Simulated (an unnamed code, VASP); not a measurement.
W: VASP beside the unnamed code

```
W
1.0
     2.79376    0.00000    0.00000
    -1.39688    2.41947    0.00000
     0.00000    0.00000    9.85379
W
4
Direct
  0.00000 0.00000 0.00000
  0.00000 0.00000 0.50000
  0.33333 0.66667 0.25000
  0.66667 0.33333 0.75000
```

Alike in both runs: task single point; functional revPBE; k mesh 15 × 15 × 4; occupations fermi-dirac, width 0.1 eV; no spin polarisation.

|  | VASP | unnamed code |
| --- | --- | --- |
| version | VASP 6.6.1 | unnamed code |
| potentials or method | VASP PAW PBE potentials, release 64 (W_sv) | plane waves (420 eV) with PAW, scalar-relativistic |
| plane-wave cutoff (eV) | 520 | 420 |
| valence electrons in the cell | 56 | 56 |

|  | VASP | unnamed code | unnamed code less VASP |
| --- | --- | --- | --- |
| pressure (GPa) | 0.4 | 0.0 | -0.45 |
| traceless stress, the component that is largest in VASP (GPa) | -0.46 | -0.37 | +0.086 |

VASP's potentials were made for PBE, not for revPBE.

Neither program's run includes spin-orbit coupling.

Cost of the runs:

|  | VASP | unnamed code |
| --- | --- | --- |
| wall time | not given | 3.1 s |
| run on | 1 core | 2 threads |
| processor | Intel Xeon 6975P-C (Granite Rapids) | Arm Neoverse V2 |
| launch command | `mpirun -np 1 vasp_std > vasp.out` | not recorded |

Each run was timed once on a host shared with other jobs, which can slow it. A time includes anything else that the run computed. The unnamed code was a development build. These times show the scale of the cost.
